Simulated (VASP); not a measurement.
**PdAu3: single point with LDA**

Crystal: PdAu3.

```xyz
4
Lattice="0.0000 3.1723 3.1723 3.1723 0.0000 3.1723 3.1723 3.1723 0.0000" Properties=species:S:1:pos:R:3 pbc="T T T"
Pd    0.0000    0.0000    0.0000
Au    3.1723    3.1723    3.1723
Au    1.5861    1.5861    1.5861
Au    4.7584    4.7584    4.7584
```

```yaml
Program: VASP 6.6.1
Task: single point
Functional: LDA
Potentials_or_basis: VASP PAW LDA potentials, release 64 (Pd, Au)
Cutoff: 500 eV
k_mesh: 6 × 6 × 6
Occupations: methfessel-paxton, width 0.1 eV
Spin: no spin polarisation
Dipole_correction: no
Further_INCAR_settings: ALGO = Normal; EDIFF = 1e-06; NBANDS = 30
```

```yaml
Pressure: 0.5 GPa
Band_gap_on_the_k_mesh: zero (an odd number of electrons rules out a gap without spin polarisation)
```

Levels at points of the mesh, in eV from the Fermi level:
| k point | band 18 | band 19 | band 20 | band 21 | band 22 | band 23 | band 24 | band 25 |
| --- | --- | --- | --- | --- | --- | --- | --- | --- |
| (0.00, 0.00, 0.00) | -1.14 | -0.84 | -0.84 | -0.84 | 3.69 | 5.18 | 7.14 | 7.14 |
| (0.50, 0.00, 0.00) | -1.68 | -1.46 | -1.26 | -1.26 | -0.67 | 4.74 | 6.05 | 6.34 |
| (0.50, 0.50, 0.00) | -1.45 | -1.38 | -0.55 | -0.41 | -0.41 | -0.11 | -0.11 | 4.50 |

Wall time 32 s on 1 thread of Intel Xeon 8481C, on a shared host, peak memory 0.18 GiB.

Caveat: spin-orbit coupling is left out, which moves the levels of the heavy elements.
